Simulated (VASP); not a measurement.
The system is SnGeP6.

```xyz
8
Lattice="5.7252 0.0000 0.0000 0.0000 5.7252 0.0000 0.0000 0.0000 5.7252" Properties=species:S:1:pos:R:3 pbc="T T T"
Sn    0.0000    0.0000    0.0000
Ge    2.8626    2.8626    2.8626
P     0.0000    2.8626    2.8626
P     2.8626    0.0000    2.8626
P     2.8626    2.8626    0.0000
P     2.8626    0.0000    0.0000
P     0.0000    2.8626    0.0000
P     0.0000    0.0000    2.8626
```

The cell was generated, and may not be a known phase.

```yaml
Program: VASP 6.6.1
Task: relaxation of cell and atoms
Functional: PBE
Potentials_or_basis: VASP PAW PBE potentials, release 64 (Sn_d, Ge_d, P)
Cutoff: 500 eV
k_mesh: 3 × 3 × 3
Occupations: gaussian, width 0.2 eV
Spin: no spin polarisation
```

At the start: pressure -13.6 GPa; volume 23.46 Å³/atom.

Q: How do energy, volume and symmetry change on relaxing?

A: Over 3 steps the energy falls by 309.5 meV/atom and the volume is 17.80 Å³/atom (-24.1 %); space group Pm-3m (No. 221, to 0.1 Å) before and after.

The path:
```csv
step,energy change (eV),largest force (eV/Å),pressure (GPa),volume (Å³)
1,0.0000,0.0000,-13.57,187.66
2,-2.4465,0.0000,2.61,138.69
3,-2.4763,0.0000,0.06,142.36
```

Final structure:
```yaml
crystal:
  lattice:
    - [5.22153, 0.00000, 0.00000]
    - [0.00000, 5.22153, 0.00000]
    - [0.00000, 0.00000, 5.22153]
  atoms:
    - { symbol: Sn, position: [0.00000, 0.00000, 0.00000] }
    - { symbol: Ge, position: [0.50000, 0.50000, 0.50000] }
    - { symbol: P, position: [0.00000, 0.50000, 0.50000] }
    - { symbol: P, position: [0.50000, 0.00000, 0.50000] }
    - { symbol: P, position: [0.50000, 0.50000, 0.00000] }
    - { symbol: P, position: [0.50000, 0.00000, 0.00000] }
    - { symbol: P, position: [0.00000, 0.50000, 0.00000] }
    - { symbol: P, position: [0.00000, 0.00000, 0.50000] }
```

Caveat: the k points lie up to 0.40 Å⁻¹ apart in the final cell, too coarse for converged energies and pressures of a metal; the volume moved by over 15 % at a fixed basis, so the end points are rough.

The PBE cell relaxation behind this (8 atoms in its input) took 2.3 min on one MPI rank of Intel Xeon 8481C. Command: `mpirun -np 1 vasp_std > vasp.out`. The host was shared with other jobs, which can slow a run.
